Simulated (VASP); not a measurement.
# RaCl2 (Fm-3m) in VASP: notebook

Runs on RaCl2. Level: PBEsol. Tasks: single point.

All numbers are computed with VASP 6.6.1; they aren't measurements. Logs are shortened: lines on timing, memory, paths and dates and some standing lists are left out, and cuts for length are marked.

### Step 1. The cell of the first run

The structure is cubic, space group Fm-3m (No. 225). The conventional cell has a = 8.042 Å, b = 8.042 Å, c = 8.042 Å, α = 90.00°, β = 90.00°, γ = 90.00°. Ra (site symmetry m-3m) has 8 Cl at 3.48 Å within 4.6 Å. Cl (site symmetry -43m) has 4 Ra at 3.48 Å and 6 Cl at 4.02 Å within 4.6 Å.

### Step 2. Single point, PBEsol (43.35 Å³/atom)

Contents of INCAR:

```
PREC     = Accurate       # precision mode
ENCUT    = 500            # plane-wave cutoff, eV
EDIFF    = 1E-6           # SCF threshold, eV
ISMEAR   = 0              # smearing method
SIGMA    = 0.05           # smearing width, eV
LREAL    = False          # projectors in reciprocal space
LASPH    = True           # aspherical terms in the spheres
NELM     = 120            # most SCF steps
ALGO     = Normal         # electronic algorithm
ISIF     = 2              # what is computed and relaxed
LWAVE    = False          # write WAVECAR
LCHARG   = True           # write CHGCAR
GGA      = PS             # functional
LELF     = True           # ELF
LVHAR    = True         
NBANDS   = 19             # bands
GGA_COMPAT= False
```

Contents of KPOINTS:

```
Automatic mesh
0
Gamma
  4 4 4
```

Contents of POSCAR:

```
RaCl2
1.0
    0.0000000000      4.0210917104      4.0210917104
    4.0210917104      0.0000000000      4.0210917104
    4.0210917104      4.0210917104      0.0000000000
Ra Cl
1 2
Direct
    0.0000000000      0.0000000000      0.0000000000
    0.2500000000      0.2500000000      0.2500000000
    0.7500000000      0.7500000000      0.7500000000
```

Potentials or basis: VASP PAW PBE potentials, release 64 (Ra_sv, Cl).

Run with:

```console
cat potpaw_PBE.64/Ra_sv/POTCAR potpaw_PBE.64/Cl/POTCAR > POTCAR
mpirun -np 1 vasp_std > vasp.out
```

OUTCAR:

```text
PREC = Accurate
   ENCUT = 500
   EDIFF = 1E-6
   ISMEAR = 0
   LREAL = False
   LASPH = True
   NELM = 120
   ISIF = 2
   GGA = PS

 ion  position               nearest neighbor table
   1  0.000  0.000  0.000-
   2  0.250  0.250  0.250-
   3  0.750  0.750  0.750-

  LATTYP: Found a face centered cubic cell.
 ALAT       =     8.0421834208

  Lattice vectors:

 A1 = (   0.0000000000,   4.0210917104,   4.0210917104)
 A2 = (   4.0210917104,   0.0000000000,   4.0210917104)
 A3 = (   4.0210917104,   4.0210917104,   0.0000000000)

Analysis of symmetry for initial positions (statically):
=====================================================================
 Subroutine PRICEL returns:
 Original cell was already a primitive cell.

 Routine SETGRP: Setting up the symmetry group for a
 face centered cubic supercell.

 Subroutine GETGRP returns: Found 48 space group operations
 (whereof 48 operations were pure point group operations)
 out of a pool of 48 trial point group operations.

The static configuration has the point symmetry O_h .

Analysis of symmetry for dynamics (positions and initial velocities):
=====================================================================
 Subroutine PRICEL returns:
 Original cell was already a primitive cell.

 Routine SETGRP: Setting up the symmetry group for a
 face centered cubic supercell.

 Subroutine GETGRP returns: Found 48 space group operations
 (whereof 48 operations were pure point group operations)
 out of a pool of 48 trial point group operations.

The dynamic configuration has the point symmetry O_h .

 Subroutine INISYM returns: Found 48 space group operations
 (whereof 48 operations are pure point group operations),
 and found     1 'primitive' translations

----------------------------------------------------------------------------------------

                                     Primitive cell

  volume of cell :     130.0355

  direct lattice vectors                    reciprocal lattice vectors
     0.000000000  4.021091710  4.021091710    -0.124344341  0.124344341  0.124344341
     4.021091710  0.000000000  4.021091710     0.124344341 -0.124344341  0.124344341
     4.021091710  4.021091710  0.000000000     0.124344341  0.124344341 -0.124344341

[... 58 lines left out ...]
 SYSTEM =  unknown system
   PREC   = accura    normal or accurate (medium, high low for compatibility)
   ISTART =      0    job   : 0-new  1-cont  2-samecut
   ICHARG =      2    charge: 1-file 2-atom 10-const
   ISPIN  =      1    spin polarized calculation?
   LNONCOLLINEAR =      F non collinear calculations
   LSORBIT =      F    spin-orbit coupling
   LASPH  =      T    aspherical Exc in radial PAW
   ENCUT  =  500.0 eV  36.75 Ry    6.06 a.u.  10.37 10.37 10.37*2*pi/ulx,y,z
   NELM   =    120;   NELMIN=  2; NELMDL= -5     # of ELM steps
   EDIFF  = 0.1E-05   stopping-criterion for ELM
   LREAL  =      F    real-space projection
   EDIFFG = 0.1E-04   stopping-criterion for IOM
   NSW    =      0    number of steps for IOM
   IBRION =     -1    ionic relax: 0-MD 1-quasi-New 2-CG
   NFREE  =      0    steps in history (QN), initial steepest desc. (CG)
   ISIF   =      2    stress and relaxation
   ISYM   =      2    0-nonsym 1-usesym 2-fastsym
   POTIM  = 0.5000    time-step for ionic-motion
   TEBEG  =    0.0;   TEEND  =   0.0 temperature during run
   PSTRESS=    0.0 pullay stress
   NELECT =      24.0000    total number of electrons
   NUPDOWN=      -1.0000    fix difference up-down
   EMIN   =  10.00;   EMAX   =-10.00  energy-range for DOS
[... 5 lines left out ...]
     AMIX     =   0.40;   BMIX     =  1.00
     AMIX_MAG =   1.60;   BMIX_MAG =  1.00
  volume/ion in A,a.u.               =      43.35       292.51
  Fermi-wavevector in a.u.,A,eV,Ry     =   0.932090  1.761395 11.820634  0.868792
  Thomas-Fermi vector in A             =   2.058652
   LORBIT       =      0    0 simple, 1 ext, 2 COOP (PROOUT), +10 PAW based schemes
   GGA     = PS    functional components
   LHFCALC =     F    Hartree Fock is set to
   AEXX    =    0.0000 exact exchange contribution
   IVDW    =     0    specifies the selected vdW correction
   LEPSILON=     F    determine dielectric tensor
   LRPA    =     F    only Hartree local field effects (RPA)
 non-spin polarized calculation
 Gauss-broadening in eV      SIGMA  =   0.05
  energy-cutoff  :      500.00
  volume of cell :      130.04
 maximum number of plane-waves:      3327
 NGX is ok and might be reduce to    42
   NGX = 21   NGY = 21   NGZ = 21

 number of electron      24.0000001 magnetization

 Free energy of the ion-electron system (eV)
  ---------------------------------------------------
  ext. energy  EPLUGINS =         0.00000000
  ---------------------------------------------------
  free energy    TOTEN  =       -12.66301232 eV

  energy without entropy =      -12.66301232  energy(sigma->0) =      -12.66301232

 E-fermi :  -1.0230     XC(G=0):  -7.2280

 val. band max:       -1.2535867566   @ k =   0.5000   0.5000   0.0000
 cond. band min:       3.1109585271   @ k =   0.0000   0.0000   0.0000
 fundamental gap:      4.3645452837
 Fermi energy:        -1.0230298643

 k-point     1 :       0.0000    0.0000    0.0000
  band No.  band energies     occupation
      1     -28.7951      2.00000
      2     -13.5132      2.00000
      3     -13.2479      2.00000
      4     -10.3997      2.00000
      5     -10.3997      2.00000
      6     -10.3997      2.00000
[... 153 lines left out ...]
      6     -10.3205      2.00000
[... 11 lines left out ...]
     18       6.6168      0.00000
     19       8.2446      0.00000

------------------------ aborting loop because EDIFF is reached ----------------------------------------

  FORCE on cell =-STRESS in cart. coord.  units (eV):
  Direction    XX          YY          ZZ          XY          YZ          ZX
  --------------------------------------------------------------------------------------
  -------------------------------------------------------------------------------------
  Total       -3.5027007     -3.5027007     -3.5027007      0.0000000      0.0000000     -0.0000000
  in kB      -43.1570430    -43.1570430    -43.1570430      0.0000000      0.0000000     -0.0000000
  external PRESSURE =     -43.1570430 kB  Pullay stress =       0.0000000 kB

 VOLUME and BASIS-vectors are now :
 -----------------------------------------------------------------------------
  energy-cutoff  :      500.00
  volume of cell :      130.04
      direct lattice vectors                 reciprocal lattice vectors
     0.000000000  4.021091710  4.021091710    -0.124344341  0.124344341  0.124344341
     4.021091710  0.000000000  4.021091710     0.124344341 -0.124344341  0.124344341
     4.021091710  4.021091710  0.000000000     0.124344341  0.124344341 -0.124344341

 POSITION                                       TOTAL-FORCE (eV/Angst)
 -----------------------------------------------------------------------------------
      0.00000      0.00000      0.00000         0.000000     -0.000000      0.000000
      2.01055      2.01055      2.01055        -0.000000      0.000000      0.000000
      6.03164      6.03164      6.03164        -0.000000     -0.000000     -0.000000
 -----------------------------------------------------------------------------------
    total drift:                               -0.000000     -0.000000     -0.000000

  FREE ENERGIE OF THE ION-ELECTRON SYSTEM (eV)
  ---------------------------------------------------
  free  energy   TOTEN  =       -12.6630123170 eV

  energy  without entropy=      -12.6630123170  energy(sigma->0) =      -12.66301232
```

OSZICAR:

```text
N       E                     dE             d eps       ncg     rms          rms(c)
DAV:   1     0.186328210738E+03    0.18633E+03   -0.94841E+03   304   0.103E+03
DAV:   2     0.687395716867E+01   -0.17945E+03   -0.17406E+03   428   0.208E+02
DAV:   3    -0.126552649188E+02   -0.19529E+02   -0.19473E+02   376   0.790E+01
DAV:   4    -0.131220840496E+02   -0.46682E+00   -0.46632E+00   541   0.146E+01
DAV:   5    -0.131279115796E+02   -0.58275E-02   -0.58266E-02   432   0.128E+00    0.607E+00
DAV:   6    -0.126525420618E+02    0.47537E+00   -0.98825E-01   350   0.406E+00    0.398E+00
DAV:   7    -0.126333198522E+02    0.19222E-01   -0.24188E-01   415   0.215E+00    0.318E+00
DAV:   8    -0.126536658823E+02   -0.20346E-01   -0.22157E-02   404   0.897E-01    0.108E+00
DAV:   9    -0.126595697485E+02   -0.59039E-02   -0.21871E-03   345   0.274E-01    0.360E-01
DAV:  10    -0.126626338719E+02   -0.30641E-02   -0.21803E-03   322   0.223E-01    0.136E-01
DAV:  11    -0.126629768774E+02   -0.34301E-03   -0.27480E-04   353   0.721E-02    0.546E-02
DAV:  12    -0.126630081116E+02   -0.31234E-04   -0.28949E-05   366   0.244E-02    0.740E-03
DAV:  13    -0.126630119027E+02   -0.37911E-05   -0.30365E-06   315   0.858E-03    0.244E-03
DAV:  14    -0.126630123170E+02   -0.41420E-06   -0.39330E-07   286   0.334E-03
   1 F= -.12663012E+02 E0= -.12663012E+02  d E =-.771220E-12
```

Run time: 57 s. Hardware: 1 thread of Intel Xeon 8259CL, shared host; peak memory 0.25 GiB.

What came out:

- Free energy: -12.6630 eV
- Pressure: -4.3 GPa
- Band gap on the k mesh: 4.36 eV (least direct gap 4.45 eV)

Caveat: the cell stands under tension; the PAW data sets were made with another functional, which shifts forces and pressure a little; spin-orbit coupling is left out, which moves the levels of the heavy elements. A k mesh can miss the band edges.

### Step 3. Single point, PBEsol (45.63 Å³/atom)

This run uses another cell than the first one, of 45.63 Å³/atom.

Contents of INCAR:

```
PREC = Accurate ; ENCUT = 500
EDIFF = 1E-6 ; ISMEAR = 0
SIGMA = 0.05 ; LREAL = F
LASPH = T ; NELM = 120
ALGO = Normal ; ISIF = 2
LWAVE = F ; LCHARG = F
GGA = PS ; NBANDS = 19
GGA_COMPAT = F
```

KPOINTS is that of step 2.

Contents of POSCAR:

```
RaCl2
1.0
    0.0000000000      4.0904345048      4.0904345048
    4.0904345048      0.0000000000      4.0904345048
    4.0904345048      4.0904345048      0.0000000000
Ra Cl
1 2
Direct
    0.0000000000      0.0000000000      0.0000000000
    0.2500000000      0.2500000000      0.2500000000
    0.7500000000      0.7500000000      0.7500000000
```

Potentials or basis: VASP PAW PBE potentials, release 64 (Ra_sv, Cl).

Run with:

```console
cat potpaw_PBE.64/Ra_sv/POTCAR potpaw_PBE.64/Cl/POTCAR > POTCAR
mpirun -np 1 vasp_std > vasp.out
```

OUTCAR:

```text
PREC = Accurate
   ENCUT = 500
   EDIFF = 1E-6
   ISMEAR = 0
   LREAL = F
   LASPH = T
   NELM = 120
   ISIF = 2
   GGA = PS

 ion  position               nearest neighbor table
   1  0.000  0.000  0.000-
   2  0.250  0.250  0.250-
   3  0.750  0.750  0.750-

  LATTYP: Found a face centered cubic cell.
 ALAT       =     8.1808690096

  Lattice vectors:
[... 344 lines left out ...]
     18       6.1092      0.00000
     19       7.8810      0.00000

------------------------ aborting loop because EDIFF is reached ----------------------------------------

  FORCE on cell =-STRESS in cart. coord.  units (eV):
  Direction    XX          YY          ZZ          XY          YZ          ZX
  --------------------------------------------------------------------------------------
  -------------------------------------------------------------------------------------
  Total       -3.9460633     -3.9460633     -3.9460633      0.0000000     -0.0000000      0.0000000
  in kB      -46.1887597    -46.1887597    -46.1887597      0.0000000     -0.0000000      0.0000000
  external PRESSURE =     -46.1887597 kB  Pullay stress =       0.0000000 kB

 VOLUME and BASIS-vectors are now :
 -----------------------------------------------------------------------------
  energy-cutoff  :      500.00
  volume of cell :      136.88
      direct lattice vectors                 reciprocal lattice vectors
     0.000000000  4.090434505  4.090434505    -0.122236403  0.122236403  0.122236403
     4.090434505  0.000000000  4.090434505     0.122236403 -0.122236403  0.122236403
     4.090434505  4.090434505  0.000000000     0.122236403  0.122236403 -0.122236403

 POSITION                                       TOTAL-FORCE (eV/Angst)
 -----------------------------------------------------------------------------------
      0.00000      0.00000      0.00000         0.000000      0.000000      0.000000
      2.04522      2.04522      2.04522         0.000000      0.000000      0.000000
      6.13565      6.13565      6.13565        -0.000000     -0.000000     -0.000000
 -----------------------------------------------------------------------------------
    total drift:                               -0.000000     -0.000000     -0.000000

  FREE ENERGIE OF THE ION-ELECTRON SYSTEM (eV)
  ---------------------------------------------------
  free  energy   TOTEN  =       -12.4732126326 eV

  energy  without entropy=      -12.4732126326  energy(sigma->0) =      -12.47321263
```

OSZICAR:

```text
N       E                     dE             d eps       ncg     rms          rms(c)
DAV:   1     0.180690498841E+03    0.18069E+03   -0.89498E+03   304   0.100E+03
DAV:   2     0.677765133313E+01   -0.17391E+03   -0.16916E+03   454   0.206E+02
DAV:   3    -0.125254678572E+02   -0.19303E+02   -0.19246E+02   360   0.784E+01
DAV:   4    -0.129946144542E+02   -0.46915E+00   -0.46866E+00   514   0.148E+01
DAV:   5    -0.129993432816E+02   -0.47288E-02   -0.47283E-02   439   0.121E+00    0.550E+00
DAV:   6    -0.124684708020E+02    0.53087E+00   -0.10838E+00   361   0.421E+00    0.370E+00
DAV:   7    -0.124418415507E+02    0.26629E-01   -0.24905E-01   395   0.215E+00    0.309E+00
DAV:   8    -0.124620080019E+02   -0.20166E-01   -0.23386E-02   395   0.907E-01    0.119E+00
DAV:   9    -0.124696405985E+02   -0.76326E-02   -0.35598E-03   335   0.345E-01    0.320E-01
DAV:  10    -0.124726830239E+02   -0.30424E-02   -0.18784E-03   336   0.211E-01    0.675E-02
DAV:  11    -0.124731302621E+02   -0.44724E-03   -0.28069E-04   350   0.739E-02    0.882E-02
DAV:  12    -0.124732098340E+02   -0.79572E-04   -0.79170E-05   327   0.408E-02    0.210E-02
DAV:  13    -0.124732121812E+02   -0.23472E-05   -0.33847E-06   367   0.869E-03    0.665E-03
DAV:  14    -0.124732126326E+02   -0.45140E-06   -0.44095E-07   266   0.373E-03
   1 F= -.12473213E+02 E0= -.12473213E+02  d E =-.284836E-21
```

Wall time 58 s (1 thread of Intel Xeon 8259CL, shared host); peak memory 0.26 GiB.

What came out:

```
Free energy            : -12.4732 eV
Pressure               : -4.6 GPa
Band gap on the k mesh : 4.21 eV (least direct gap 4.29 eV)
```

Levels at points of the mesh, in eV from the valence-band top:
```csv
k point,band 8,band 9,band 10,band 11,band 12,band 13,band 14,band 15,band 16,band 17
"(0.00, 0.00, 0.00)",-1.00,-1.00,-0.09,-0.09,-0.09,4.21,6.11,6.11,8.11,8.11
"(0.50, 0.00, 0.00)",-0.69,-0.69,-0.50,-0.36,-0.36,6.18,6.46,6.46,6.99,7.27
"(0.50, 0.50, 0.00)",-0.71,-0.71,-0.16,-0.16,0.00,5.57,6.24,7.16,7.51,7.52
```

Caveat: the cell stands under tension; the PAW data sets were made with another functional, which shifts forces and pressure a little; spin-orbit coupling is left out, which moves the levels of the heavy elements. A k mesh can miss the band edges.

(Continued in part 2 of 2.)
